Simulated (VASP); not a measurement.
# ZnS (F-43m) in VASP: single point with LDA

Aim: the single point of ZnS with LDA.

Program: VASP 6.6.1. These are calculated values, not measurements. Logs are shortened: lines on timing, memory, paths and dates and some standing lists are left out, and cuts for length are marked.

**Measured values to compare with.**

“Electronic, vibrational, and thermodynamic properties of ZnS (zincblende and rocksalt structure)”, 2009, arxiv:0911.5022 quotes, for a bulk crystal of ZnS at 19 K: band gap 3.85 eV (direct).

How close the calculation comes is told below.

## 1. The cell of the first run

It takes space group F-43m (No. 216, cubic). The conventional cell has a = 5.297 Å, b = 5.297 Å, c = 5.297 Å, α = 90.00°, β = 90.00°, γ = 90.00°. Zn (site symmetry -43m) has 4 S at 2.29 Å within 3.0 Å. Within 3.0 Å of S (site symmetry -43m) lie 4 Zn at 2.29 Å.

## 2. Single point, LDA

INCAR reads:

```
ALGO = Normal
EDIFF = 1E-6
ENCUT = 500
GGA_COMPAT = False
ISIF = 2
ISMEAR = 0
LASPH = True
LCHARG = False
LREAL = False
LWAVE = False
NBANDS = 16
NELM = 120
PREC = Accurate
SIGMA = 0.02
```

KPOINTS reads:

```
k-points
0
Gamma
  10 10 10
```

POSCAR reads:

```
ZnS
1.0
    0.0000000000      2.6484690909      2.6484690909
    2.6484690909      0.0000000000      2.6484690909
    2.6484690909      2.6484690909      0.0000000000
Zn S
1 1
Direct
    0.2500000000      0.2500000000      0.2500000000
    0.0000000000      0.0000000000      0.0000000000
```

Potentials or basis: VASP PAW LDA potentials, release 64 (Zn, S).

Launch:

```bash
$ cat potpaw_LDA.64/Zn/POTCAR potpaw_LDA.64/S/POTCAR > POTCAR
$ mpirun -np 1 vasp_std > vasp.out
```

OUTCAR:

```text
EDIFF = 1E-6
   ENCUT = 500
   ISIF = 2
   ISMEAR = 0
   LASPH = True
   LREAL = False
   NELM = 120
   PREC = Accurate

 ion  position               nearest neighbor table
   1  0.250  0.250  0.250-   2 2.29   2 2.29   2 2.29   2 2.29
   2  0.000  0.000  0.000-   1 2.29   1 2.29   1 2.29   1 2.29

  LATTYP: Found a face centered cubic cell.
 ALAT       =     5.2969381818

  Lattice vectors:

 A1 = (   0.0000000000,   2.6484690909,   2.6484690909)
 A2 = (   2.6484690909,   0.0000000000,   2.6484690909)
 A3 = (   2.6484690909,   2.6484690909,   0.0000000000)

Analysis of symmetry for initial positions (statically):
=====================================================================
 Subroutine PRICEL returns:
 Original cell was already a primitive cell.

 Routine SETGRP: Setting up the symmetry group for a
 face centered cubic supercell.

 Subroutine GETGRP returns: Found 24 space group operations
 (whereof 24 operations were pure point group operations)
 out of a pool of 48 trial point group operations.

The static configuration has the point symmetry T_d .

Analysis of symmetry for dynamics (positions and initial velocities):
=====================================================================
 Subroutine PRICEL returns:
 Original cell was already a primitive cell.

 Routine SETGRP: Setting up the symmetry group for a
 face centered cubic supercell.

 Subroutine GETGRP returns: Found 24 space group operations
 (whereof 24 operations were pure point group operations)
 out of a pool of 48 trial point group operations.

The dynamic configuration has the point symmetry T_d .

 Subroutine INISYM returns: Found 24 space group operations
 (whereof 24 operations are pure point group operations),
 and found     1 'primitive' translations

----------------------------------------------------------------------------------------

                                     Primitive cell

  volume of cell :      37.1548

  direct lattice vectors                    reciprocal lattice vectors
     0.000000000  2.648469091  2.648469091    -0.188788309  0.188788309  0.188788309
     2.648469091  0.000000000  2.648469091     0.188788309 -0.188788309  0.188788309
     2.648469091  2.648469091  0.000000000     0.188788309  0.188788309 -0.188788309

  length of vectors
     3.745500908  3.745500908  3.745500908     0.326990942  0.326990942  0.326990942

  position of ions in fractional coordinates (direct lattice)
     0.250000000  0.250000000  0.250000000
     0.000000000  0.000000000  0.000000000

  ion indices of the primitive-cell ions
   primitive index   ion index
                 1           1
[... 70 lines left out ...]
   LASPH  =      T    aspherical Exc in radial PAW
   ENCUT  =  500.0 eV  36.75 Ry    6.06 a.u.   6.83  6.83  6.83*2*pi/ulx,y,z
   NELM   =    120;   NELMIN=  2; NELMDL= -5     # of ELM steps
   EDIFF  = 0.1E-05   stopping-criterion for ELM
   LREAL  =      F    real-space projection
   EDIFFG = 0.1E-04   stopping-criterion for IOM
   NSW    =      0    number of steps for IOM
   IBRION =     -1    ionic relax: 0-MD 1-quasi-New 2-CG
   NFREE  =      0    steps in history (QN), initial steepest desc. (CG)
   ISIF   =      2    stress and relaxation
   ISYM   =      2    0-nonsym 1-usesym 2-fastsym
   POTIM  = 0.5000    time-step for ionic-motion
   TEBEG  =    0.0;   TEEND  =   0.0 temperature during run
   PSTRESS=    0.0 pullay stress
   NELECT =      18.0000    total number of electrons
   NUPDOWN=      -1.0000    fix difference up-down
   EMIN   =  10.00;   EMAX   =-10.00  energy-range for DOS
   EFERMI =   0.00;   METHOD = LEGACY
   ISMEAR =     0;   SIGMA  =   0.02  broadening in eV -4-tet -1-fermi 0-gaus
   EFERMI_NEDOS =   21; number of points for ismear=-14 and -15
   IALGO  =     38    algorithm
   IMIX   =      4    mixing-type and parameters
     AMIX     =   0.40;   BMIX     =  1.00
     AMIX_MAG =   1.60;   BMIX_MAG =  1.00
  volume/ion in A,a.u.               =      18.58       125.37
  Fermi-wavevector in a.u.,A,eV,Ry     =   1.285763  2.429739 22.492951  1.653185
  Thomas-Fermi vector in A             =   2.417877
   LORBIT       =      0    0 simple, 1 ext, 2 COOP (PROOUT), +10 PAW based schemes
   GGA     = CA    functional components
   LHFCALC =     F    Hartree Fock is set to
   AEXX    =    0.0000 exact exchange contribution
   IVDW    =     0    specifies the selected vdW correction
   LEPSILON=     F    determine dielectric tensor
   LRPA    =     F    only Hartree local field effects (RPA)
 non-spin polarized calculation
 Gauss-broadening in eV      SIGMA  =   0.02
  energy-cutoff  :      500.00
  volume of cell :       37.15
 maximum number of plane-waves:       960
   NGX = 13   NGY = 13   NGZ = 13

 number of electron      18.0000014 magnetization

 Free energy of the ion-electron system (eV)
  ---------------------------------------------------
  ext. energy  EPLUGINS =         0.00000000
  ---------------------------------------------------
  free energy    TOTEN  =        -8.20776255 eV

  energy without entropy =       -8.20776255  energy(sigma->0) =       -8.20776255

 E-fermi :   2.6412     XC(G=0): -10.3161

 val. band max:        2.5125359454   @ k =   0.0000   0.0000   0.0000
 cond. band min:       4.6724007019   @ k =   0.0000   0.0000   0.0000
 fundamental gap:      2.1598647564
 Fermi energy:         2.6411897401

 k-point     1 :       0.0000    0.0000    0.0000
  band No.  band energies     occupation
      1     -11.0345      2.00000
      2      -4.2436      2.00000
      3      -4.2436      2.00000
      4      -4.2436      2.00000
      5      -3.6905      2.00000
      6      -3.6905      2.00000
[... 433 lines left out ...]
      3      -3.9709      2.00000
      4      -3.9635      2.00000
      5      -3.6690      2.00000
      6      -3.6243      2.00000
[... 8 lines left out ...]
     15      16.0158      0.00000
     16      18.6375      0.00000

 [... further k-points ...]
[... 5 lines left out ...]
  --------------------------------------------------------------------------------------
  -------------------------------------------------------------------------------------
  Total        0.0495794      0.0495794      0.0495794      0.0000000      0.0000000      0.0000000
  in kB        2.1379500      2.1379500      2.1379500      0.0000000      0.0000000      0.0000000
  external PRESSURE =       2.1379500 kB  Pullay stress =       0.0000000 kB

 VOLUME and BASIS-vectors are now :
 -----------------------------------------------------------------------------
  energy-cutoff  :      500.00
  volume of cell :       37.15
      direct lattice vectors                 reciprocal lattice vectors
     0.000000000  2.648469091  2.648469091    -0.188788309  0.188788309  0.188788309
     2.648469091  0.000000000  2.648469091     0.188788309 -0.188788309  0.188788309
     2.648469091  2.648469091  0.000000000     0.188788309  0.188788309 -0.188788309

 POSITION                                       TOTAL-FORCE (eV/Angst)
 -----------------------------------------------------------------------------------
      1.32423      1.32423      1.32423        -0.000000     -0.000000     -0.000000
      0.00000      0.00000      0.00000         0.000000      0.000000      0.000000
 -----------------------------------------------------------------------------------
    total drift:                               -0.000001     -0.000001     -0.000001

  FREE ENERGIE OF THE ION-ELECTRON SYSTEM (eV)
  ---------------------------------------------------
  free  energy   TOTEN  =        -8.2077625495 eV

  energy  without entropy=       -8.2077625495  energy(sigma->0) =       -8.20776255
```

It took 21 s on 1 thread of Intel Xeon 8481C, shared host; peak memory 0.15 GiB.

Results:

| Item | Value |
| --- | --- |
| Free energy | -8.2078 eV |
| Pressure | 0.2 GPa |
| Band gap on the k mesh | 2.16 eV |

## 3. Against experiment

Step 2. Measured gap of ZnS: 3.85 eV (direct; 19 K; quoted in “Electronic, vibrational, and thermodynamic properties of ZnS (zincblende and rocksalt structure)”, 2009, arxiv:0911.5022). This calculation gives 2.16 eV (-1.69 eV). The value is that of LDA, without temperature or zero-point motion. Semilocal functionals fall short of measured gaps as a rule.
